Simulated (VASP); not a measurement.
# Ge (P6_3/mmc) in VASP: notebook

Runs on Ge. Level: PBEsol. Tasks: single point.

Everything below comes from runs of VASP 6.6.1. Logs are shortened: lines on timing, memory, paths and dates and some standing lists are left out, and cuts for length are marked.

## 1. The cell of the first run

It takes space group P6_3/mmc (No. 194, hexagonal). The conventional cell has a = 4.101 Å, b = 4.101 Å, c = 5.749 Å, α = 90.00°, β = 90.00°, γ = 120.00°. Within 3.7 Å of Ge (site symmetry -3m) lie 8 Ge at 2.77 to 2.87 Å. Within 3.8 Å of Ge (site symmetry -6m2) lie 12 Ge at 2.77 to 3.72 Å.

This isn't the form of Ge at room conditions, which is diamond.

## 2. Single point, PBEsol (strain +0.080 along x and y, -0.080 along z)

The input, INCAR:

```
PREC = Accurate ; ENCUT = 520
EDIFF = 1E-6 ; ISMEAR = 0
SIGMA = 0.15 ; LREAL = F
LASPH = T ; NELM = 60
ALGO = Normal ; ISIF = 2
LWAVE = F ; LCHARG = F
GGA = PS ; NBANDS = 36
```

The input, KPOINTS:

```
Automatic mesh
0
Gamma
  12 12 8
```

The input, POSCAR:

```
Ge
1.0
    4.1008171026      0.0000000000      0.0000000000
   -2.0504085513      3.5514117871      0.0000000000
    0.0000000000      0.0000000000      5.7493951291
Ge
4
Direct
    0.0000000000      0.0000000000      0.0711500000
    0.0000000000      0.0000000000      0.5711500000
    0.3333333333      0.6666666667      0.8211500000
    0.6666666667      0.3333333333      0.3211500000
```

Potentials or basis: VASP PAW PBE potentials, release 64 (Ge_d).

On the command line:

```console
cat potpaw_PBE.64/Ge_d/POTCAR > POTCAR
mpirun -np 1 vasp_std > vasp.out
```

OUTCAR:

```text
PREC = Accurate
   ENCUT = 520
   EDIFF = 1E-6
   ISMEAR = 0
   LREAL = F
   LASPH = T
   NELM = 60
   ISIF = 2
   GGA = PS

 ion  position               nearest neighbor table
   1  0.000  0.000  0.071-   3 2.77   4 2.77   3 2.77   4 2.77   4 2.77   3 2.77   2 2.87   2 2.87

   2  0.000  0.000  0.571-   3 2.77   4 2.77   3 2.77   4 2.77   4 2.77   3 2.77   1 2.87   1 2.87

   3  0.333  0.667  0.821-   1 2.77   2 2.77   1 2.77   2 2.77   1 2.77   2 2.77
   4  0.667  0.333  0.321-   1 2.77   2 2.77   1 2.77   2 2.77   1 2.77   2 2.77

  LATTYP: Found a hexagonal cell.
 ALAT       =     4.1008171026
 C/A-ratio  =     1.4020120833

  Lattice vectors:

 A1 = (   4.1008171026,   0.0000000000,   0.0000000000)
 A2 = (  -2.0504085513,   3.5514117871,   0.0000000000)
 A3 = (   0.0000000000,   0.0000000000,   5.7493951291)

Analysis of symmetry for initial positions (statically):
=====================================================================
 Subroutine PRICEL returns:
 Original cell was already a primitive cell.

 Routine SETGRP: Setting up the symmetry group for a
 hexagonal supercell.

 Subroutine GETGRP returns: Found 24 space group operations
 (whereof  6 operations were pure point group operations)
 out of a pool of 24 trial point group operations.

The static configuration has the point symmetry C_3v.
 The point group associated with its full space group is D_6h.

Analysis of symmetry for dynamics (positions and initial velocities):
=====================================================================
 Subroutine PRICEL returns:
 Original cell was already a primitive cell.

 Routine SETGRP: Setting up the symmetry group for a
 hexagonal supercell.

 Subroutine GETGRP returns: Found 24 space group operations
 (whereof  6 operations were pure point group operations)
 out of a pool of 24 trial point group operations.

The dynamic configuration has the point symmetry C_3v.
 The point group associated with its full space group is D_6h.

 Subroutine INISYM returns: Found 24 space group operations
 (whereof  6 operations are pure point group operations),
 and found     1 'primitive' translations

----------------------------------------------------------------------------------------

                                     Primitive cell

  volume of cell :      83.7324

  direct lattice vectors                    reciprocal lattice vectors
     4.100817103  0.000000000  0.000000000     0.243853841  0.140789081  0.000000000
    -2.050408551  3.551411787  0.000000000     0.000000000  0.281578161  0.000000000
     0.000000000  0.000000000  5.749395129     0.000000000  0.000000000  0.173931340

  length of vectors
     4.100817103  4.100817103  5.749395129     0.281578161  0.281578161  0.173931340

  position of ions in fractional coordinates (direct lattice)
     0.000000000  0.000000000  0.071150000
     0.000000000  0.000000000  0.571150000
     0.333333333  0.666666667  0.821150000
     0.666666667  0.333333333  0.321150000

  ion indices of the primitive-cell ions
   primitive index   ion index
                 1           1
                 2           2
                 3           3
                 4           4

----------------------------------------------------------------------------------------

 KPOINTS: Automatic mesh

Automatic generation of k-mesh.
 Grid dimensions read from file:
 generate k-points for:   12   12    8

 Generating k-lattice:

  Cartesian coordinates                     Fractional coordinates (reciprocal lattice)
     0.020321153  0.011732423  0.000000000     0.083333333 -0.000000000  0.000000000
     0.000000000  0.023464847  0.000000000     0.000000000  0.083333333  0.000000000
     0.000000000  0.000000000  0.021741418     0.000000000  0.000000000  0.125000000

  Length of vectors
     0.023464847  0.023464847  0.021741418

  Shift w.r.t. Gamma in fractional coordinates (k-lattice)
     0.000000000  0.000000000  0.000000000

 Subroutine IBZKPT returns following result:
 ===========================================

 Found     95 irreducible k-points:

 Following reciprocal coordinates:
            Coordinates               Weight
  0.000000  0.000000  0.000000      1.000000
  0.083333  0.000000  0.000000      6.000000
  0.166667  0.000000  0.000000      6.000000
  0.250000  0.000000  0.000000      6.000000
  0.333333  0.000000  0.000000      6.000000
  0.416667 -0.000000  0.000000      6.000000
[... 16 lines left out ...]
  0.250000  0.000000  0.125000     12.000000
  0.333333  0.000000  0.125000     12.000000
 [... further k-points ...]
   k-points           NKPTS =     95   k-points in BZ     NKDIM =     95   number of bands    NBANDS=     36
   number of dos      NEDOS =    301   number of ions     NIONS =      4
   total plane-waves  NPLWV =  43200
   dimension x,y,z NGX =    30 NGY =   30 NGZ =   48
   dimension x,y,z NGXF=    60 NGYF=   60 NGZF=   96
   ions per type =               4
   NGX,Y,Z   is equivalent  to a cutoff of  12.16, 12.16, 13.88 a.u.
   NGXF,Y,Z  is equivalent  to a cutoff of  24.32, 24.32, 27.76 a.u.
 SYSTEM =  unknown system
   PREC   = accura    normal or accurate (medium, high low for compatibility)
   ISTART =      0    job   : 0-new  1-cont  2-samecut
   ICHARG =      2    charge: 1-file 2-atom 10-const
   ISPIN  =      1    spin polarized calculation?
   LNONCOLLINEAR =      F non collinear calculations
   LSORBIT =      F    spin-orbit coupling
   LASPH  =      T    aspherical Exc in radial PAW
   ENCUT  =  520.0 eV  38.22 Ry    6.18 a.u.   7.62  7.62 10.69*2*pi/ulx,y,z
   NELM   =     60;   NELMIN=  2; NELMDL= -5     # of ELM steps
   EDIFF  = 0.1E-05   stopping-criterion for ELM
   LREAL  =      F    real-space projection
   EDIFFG = 0.1E-04   stopping-criterion for IOM
   NSW    =      0    number of steps for IOM
   IBRION =     -1    ionic relax: 0-MD 1-quasi-New 2-CG
   NFREE  =      0    steps in history (QN), initial steepest desc. (CG)
   ISIF   =      2    stress and relaxation
   ISYM   =      2    0-nonsym 1-usesym 2-fastsym
   POTIM  = 0.5000    time-step for ionic-motion
   TEBEG  =    0.0;   TEEND  =   0.0 temperature during run
   PSTRESS=    0.0 pullay stress
   NELECT =      56.0000    total number of electrons
   NUPDOWN=      -1.0000    fix difference up-down
   EMIN   =  10.00;   EMAX   =-10.00  energy-range for DOS
   EFERMI =   0.00;   METHOD = LEGACY
   ISMEAR =     0;   SIGMA  =   0.15  broadening in eV -4-tet -1-fermi 0-gaus
   EFERMI_NEDOS =   21; number of points for ismear=-14 and -15
   IALGO  =     38    algorithm
   IMIX   =      4    mixing-type and parameters
     AMIX     =   0.40;   BMIX     =  1.00
     AMIX_MAG =   1.60;   BMIX_MAG =  1.00
  volume/ion in A,a.u.               =      20.93       141.26
  Fermi-wavevector in a.u.,A,eV,Ry     =   1.431659  2.705444 27.887154  2.049648
  Thomas-Fermi vector in A             =   2.551372
   LORBIT       =      0    0 simple, 1 ext, 2 COOP (PROOUT), +10 PAW based schemes
   GGA     = PS    functional components
   LHFCALC =     F    Hartree Fock is set to
   AEXX    =    0.0000 exact exchange contribution
   IVDW    =     0    specifies the selected vdW correction
   LEPSILON=     F    determine dielectric tensor
   LRPA    =     F    only Hartree local field effects (RPA)
 non-spin polarized calculation
 Gauss-broadening in eV      SIGMA  =   0.15
  energy-cutoff  :      520.00
  volume of cell :       83.73
 maximum number of plane-waves:      2280
   NGX = 15   NGY = 15   NGZ = 21

 number of electron      55.9999937 magnetization

 Free energy of the ion-electron system (eV)
  ---------------------------------------------------
  ext. energy  EPLUGINS =         0.00000000
  ---------------------------------------------------
  free energy    TOTEN  =       -18.69010099 eV

  energy without entropy =      -18.66315243  energy(sigma->0) =      -18.67662671

 E-fermi :   5.5698     XC(G=0): -10.7625

 val. band max:        5.5591602473   @ k =   0.2500   0.0833   0.3750
 cond. band min:       5.5748486541   @ k =   0.3333   0.0000   0.5000
 fundamental gap:      0.0156884068
 Fermi energy:         5.5697808723

 k-point     1 :       0.0000    0.0000    0.0000
  band No.  band energies     occupation
      1     -19.1623      2.00000
      2     -19.1623      2.00000
      3     -19.1599      2.00000
      4     -19.1599      2.00000
      5     -19.1429      2.00000
      6     -19.0777      2.00000
[... 28 lines left out ...]
     35      10.0698      0.00000
     36      12.1785      0.00000

 k-point     2 :       0.0833    0.0000    0.0000
  band No.  band energies     occupation
      1     -19.1607      2.00000
      2     -19.1597      2.00000
      3     -19.1585      2.00000
      4     -19.1562      2.00000
      5     -19.1417      2.00000
      6     -19.0796      2.00000
[... 28 lines left out ...]
     35      10.0133      0.00000
     36      11.3290      0.00000

 k-point     3 :       0.1667    0.0000    0.0000
  band No.  band energies     occupation
      1     -19.1567      2.00000
      2     -19.1546      2.00000
      3     -19.1523      2.00000
      4     -19.1453      2.00000
      5     -19.1382      2.00000
      6     -19.0845      2.00000
[... 28 lines left out ...]
     35      10.6053      0.00000
     36      11.2513      0.00000
[... 742 lines left out ...]
 k-point    23 :       0.2500    0.0000    0.1250
  band No.  band energies     occupation
      1     -19.1528      2.00000
      2     -19.1465      2.00000
      3     -19.1411      2.00000
      4     -19.1315      2.00000
      5     -19.1239      2.00000
      6     -19.0977      2.00000
[... 28 lines left out ...]
     35      10.8896      0.00000
     36      11.8936      0.00000

 k-point    24 :       0.3333    0.0000    0.1250
  band No.  band energies     occupation
      1     -19.1482      2.00000
      2     -19.1423      2.00000
      3     -19.1307      2.00000
      4     -19.1217      2.00000
      5     -19.1073      2.00000
      6     -19.0994      2.00000
[... 28 lines left out ...]
     35      11.7092      0.00000
     36      13.0062      0.00000

 [... further k-points ...]

------------------------ aborting loop because EDIFF is reached ----------------------------------------

  FORCE on cell =-STRESS in cart. coord.  units (eV):
  Direction    XX          YY          ZZ          XY          YZ          ZX
  --------------------------------------------------------------------------------------
  -------------------------------------------------------------------------------------
  Total       -1.8246278     -1.8246278      0.1621775      0.0000000      0.0000000      0.0000000
  in kB      -34.9133299    -34.9133299      3.1031853      0.0000000      0.0000000      0.0000000
  external PRESSURE =     -22.2411582 kB  Pullay stress =       0.0000000 kB

 VOLUME and BASIS-vectors are now :
 -----------------------------------------------------------------------------
  energy-cutoff  :      520.00
  volume of cell :       83.73
      direct lattice vectors                 reciprocal lattice vectors
     4.100817103  0.000000000  0.000000000     0.243853841  0.140789081  0.000000000
    -2.050408551  3.551411787  0.000000000     0.000000000  0.281578161  0.000000000
     0.000000000  0.000000000  5.749395129     0.000000000  0.000000000  0.173931340

 POSITION                                       TOTAL-FORCE (eV/Angst)
 -----------------------------------------------------------------------------------
      0.00000      0.00000      0.40907        -0.000000      0.000000     -0.000000
      0.00000      0.00000      3.28377        -0.000000      0.000000     -0.000000
     -0.00000      2.36761      4.72112        -0.000000     -0.000000     -0.000000
      2.05041      1.18380      1.84642         0.000000      0.000000      0.000000
 -----------------------------------------------------------------------------------
    total drift:                               -0.000000     -0.000000      0.000911

  FREE ENERGIE OF THE ION-ELECTRON SYSTEM (eV)
  ---------------------------------------------------
  free  energy   TOTEN  =       -18.6901009874 eV

  energy  without entropy=      -18.6631524263  energy(sigma->0) =      -18.67662671
```

Wall time 1.9 min (1 thread of Intel Xeon 6975P-C (Granite Rapids), shared host); peak memory 0.33 GiB.

Results:

```yaml
Free_energy: -18.6901 eV
Pressure: -2.2 GPa
Band_gap_on_the_k_mesh: zero (bands 28 and 29 overlap by 3.54 eV)
```

Caveat: the cell differs from its parent crystal (strain +0.080 along x and y, -0.080 along z); the PAW data sets were made with another functional, which shifts forces and pressure a little.

## 3. Single point, PBEsol (strain +0.000 along x and y, +0.080 along z)

The input, INCAR:

```
SYSTEM = Ge
PREC = Accurate
ENCUT = 520
EDIFF = 1E-6
ISMEAR = 0
SIGMA = 0.15
LREAL = .FALSE.
LASPH = .TRUE.
NELM = 60
ALGO = Normal
ISIF = 2
LWAVE = .FALSE.
LCHARG = .FALSE.
GGA = PS
NBANDS = 36
```

The input, KPOINTS:

```
Automatic mesh
0
G
  12 12 8
  0 0 0
```

The input, POSCAR:

```
Ge
1.0
    3.7970528728      0.0000000000      0.0000000000
   -1.8985264364      3.2883442473      0.0000000000
    0.0000000000      0.0000000000      6.7492899341
Ge
4
Direct
    0.0000000000      0.0000000000      0.0711500000
    0.0000000000      0.0000000000      0.5711500000
    0.3333333333      0.6666666667      0.8211500000
    0.6666666667      0.3333333333      0.3211500000
```

Potentials or basis: VASP PAW PBE potentials, release 64 (Ge_d).

On the command line:

```console
cat potpaw_PBE.64/Ge_d/POTCAR > POTCAR
mpirun -np 1 vasp_std > vasp.out
```

Run time: 84 s. Hardware: 1 thread of Intel Xeon 6975P-C (Granite Rapids), shared host; peak memory 0.32 GiB.

It converged, with:

- Free energy: -18.7277 eV
- Pressure: -5.5 GPa
- Band gap on the k mesh: zero (bands 28 and 29 overlap by 4.51 eV)

Stress tensor (GPa, compression positive):
```
-5.17  0.00  0.00
 0.00 -5.17  0.00
 0.00  0.00 -6.03
```

Levels at points of the mesh, in eV from the Fermi level:
```csv
k point,band 24,band 25,band 26,band 27,band 28,band 29,band 30,band 31,band 32,band 33
"(0.00, 0.00, 0.00)",-1.52,-0.29,0.28,0.28,1.79,1.79,2.80,2.91,2.91,4.38
"(0.50, 0.00, 0.00)",-6.35,-4.79,-3.98,-1.96,1.04,1.36,1.42,1.56,2.35,2.95
"(0.00, 0.00, 0.50)",-5.39,0.87,0.87,0.87,0.87,1.59,1.59,3.81,3.81,3.81
"(0.50, 0.00, 0.50)",-7.49,-2.02,-2.02,-1.45,-1.45,-1.10,-1.10,3.01,3.01,5.24
```

Caveat: the cell differs from its parent crystal (strain +0.000 along x and y, +0.080 along z); the cell stands under tension; the PAW data sets were made with another functional, which shifts forces and pressure a little.
